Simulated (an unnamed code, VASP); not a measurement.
**One calculation of Mg3CdS4, two programs**

INCAR

```
PREC     = Accurate       # precision mode
ENCUT    = 600            # plane-wave cutoff, eV
EDIFF    = 1E-6           # SCF threshold, eV
ISMEAR   = 0              # smearing method
SIGMA    = 0.02           # smearing width, eV
LREAL    = False          # projectors in reciprocal space
LASPH    = True           # aspherical terms in the spheres
NELM     = 80             # most SCF steps
ALGO     = Normal         # electronic algorithm
ISIF     = 3              # what is computed and relaxed
LWAVE    = False          # write WAVECAR
LCHARG   = False          # write CHGCAR
GGA      = PE             # functional
IBRION   = 2              # ionic algorithm
NSW      = 100            # ionic steps
EDIFFG   = -0.01          # ionic threshold
```

KPOINTS

```
regular mesh
0
Gamma
  8 8 4
```

Contents of POSCAR:

```
Mg3CdS4
1.0
    3.7622592699      0.0000000000      0.0000000000
    0.0000000000      3.7622592699      0.0000000000
    0.0000000000      0.0000000000     10.5972343270
Mg Cd S
3 1 4
Direct
    0.0000000000      0.0000000000      0.7539663637
    0.5000000000      0.5000000000      0.0000000000
    0.0000000000      0.0000000000      0.2460336363
    0.5000000000      0.5000000000      0.5000000000
    0.0000000000      0.0000000000      0.0000000000
    0.5000000000      0.5000000000      0.2430222199
    0.0000000000      0.0000000000      0.5000000000
    0.5000000000      0.5000000000      0.7569777801
```

Input for the unnamed code:

```yaml
crystal:
  lattice:
    - [3.7622592699, 0.0, 0.0]
    - [0.0, 3.7622592699, 0.0]
    - [0.0, 0.0, 10.597234327]
  atoms:
    - { symbol: Mg, position: [0.0, 0.0, 0.7539663637] }
    - { symbol: Mg, position: [0.5, 0.5, 0.0] }
    - { symbol: Mg, position: [0.0, 0.0, 0.2460336363] }
    - { symbol: Cd, position: [0.5, 0.5, 0.5] }
    - { symbol: S, position: [0.0, 0.0, 0.0] }
    - { symbol: S, position: [0.5, 0.5, 0.2430222199] }
    - { symbol: S, position: [0.0, 0.0, 0.5] }
    - { symbol: S, position: [0.5, 0.5, 0.7569777801] }
basis:
  ecutwfc: 420
kpoints:
  mp_grid: { grid: [8, 8, 4] }
hamiltonian:
  xc: pbe
scf:
  occupations: { method: gaussian, width: 0.02 }
output:
  forces: true
  stress: true
  eigenvalues: true
  write_density: true
  write_potential: true
  elf: true
  volumetric_format: npy
relax:
  adjacent_minimum: "off"
  f_tol: 0.01
  max_steps: 80
  cell: { stress_tol: 0.05 }
```

Alike in both runs: task relaxation of cell and atoms; functional PBE; k mesh 8 × 8 × 4; occupations gaussian, width 0.02 eV; no spin polarisation.

|  | VASP | unnamed code |
| --- | --- | --- |
| version | VASP 6.6.1 | unnamed code |
| potentials or method | VASP PAW PBE potentials, release 64 (Mg, Cd, S) | scalar-relativistic, plane waves, PAW |
| plane-wave cutoff (eV) | 600 | 420 |
| valence electrons in the cell | 42 | 74 |

The unnamed code gave:

| Quantity | Value |
| --- | --- |
| gap on the k mesh at the Fermi level, each at its own relaxed structure (eV) | 1.05 |
| relaxed volume (Å³/atom) | 18.71 |
| relaxed length of the cell vector where the two differ most in proportion (Å) | 10.632 |

Task: What did VASP give for the same quantities?

Result: gap on the k mesh at the Fermi level, each at its own relaxed structure (eV): 1.04; relaxed volume (Å³/atom): 18.70; relaxed length of the cell vector where the two differ most in proportion (Å): 10.626.

VASP's potentials hold 42 valence electrons a cell and the unnamed code's 74, so a difference there can come from the potentials and not from the codes.

Cost of the runs:

- unnamed code: 161 s of wall time on 1 thread of an Intel Xeon at 2.5 GHz (Skylake/Cascade Lake), started by `dft run input.yaml --threads 1 --pin off --max-ram 2560MiB --backend cpu --events-out ev --progress --plain --runs-dir out`.

Each time is that of a single run on a host shared with other jobs, which can slow it. The unnamed code's time covers its whole relaxation, of 5 steps. The unnamed code was a development build. These times show the scale of the cost.
